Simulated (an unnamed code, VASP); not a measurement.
**GaPtC4N4: VASP beside the unnamed code**

```
Ga Pt C N
1.0
     6.00688    0.00000    0.00000
     0.00000    6.00688    0.00000
     0.00000    0.00000    6.00688
Ga Pt C N
1 1 4 4
Direct
  0.00000 0.00000 0.00000
  0.50000 0.50000 0.50000
  0.18861 0.18861 0.18861
  0.18861 0.81139 0.81139
  0.81139 0.18861 0.81139
  0.81139 0.81139 0.18861
  0.30066 0.30066 0.30066
  0.30066 0.69934 0.69934
  0.69934 0.30066 0.69934
  0.69934 0.69934 0.30066
```

Alike in both runs: functional PBE; k mesh 4 × 4 × 4; occupations gaussian, width 0.1 eV; collinear spin.

The unnamed code relaxed the structure, and its values are those at the end. VASP's run is a single point on that final structure, the one shown.

```csv
,VASP,unnamed code
version,VASP 6.6.1,unnamed code
potentials or method,"VASP PAW PBE potentials, release 64 (Ga_d, Pt, C, N)","scalar-relativistic, plane waves, PAW"
plane-wave cutoff (eV),520,420
valence electrons in the cell,59,67
```

|  | VASP | unnamed code | unnamed code less VASP |
| --- | --- | --- | --- |
| gap on the k mesh at the Fermi level (eV) | none | none | - |
| pressure (GPa) | 0.6 | 0.3 | -0.26 |
| rms of the force components (eV/Å) | 0.205 | 0.005 | -0.2004 |
| net moment per atom (μB) | 0.10 | 0.10 | 0.000 |
| size of the moment on the site where the two differ most (μB) | 0.72 | 0.53 | -0.195 |

Site moments also hang on the region over which each program counts them. A gap of «none» marks a metal or a gap that the smearing closes. One of these differences is far larger than is usual between the two programs; its cause wasn't traced. VASP's potentials hold 59 valence electrons a cell and the unnamed code's 67, so a difference there can come from the potentials and not from the codes.

Neither program's run includes spin-orbit coupling. Noted on VASP's run: the standard files for N, O and F lose accuracy on very short bonds.

Time and hardware:

- unnamed code: 129 s of wall time on 1 thread of an Arm Neoverse V2, started by `dft run input.yaml --threads 1 --pin off --max-ram 2560MiB --backend cpu --events-out ev --progress --plain --runs-dir out`.

Each run was timed once on a shared host, so it is rough. The unnamed code's time covers its whole relaxation, of 7 steps. The unnamed code was a development build. These times show the scale of the cost.
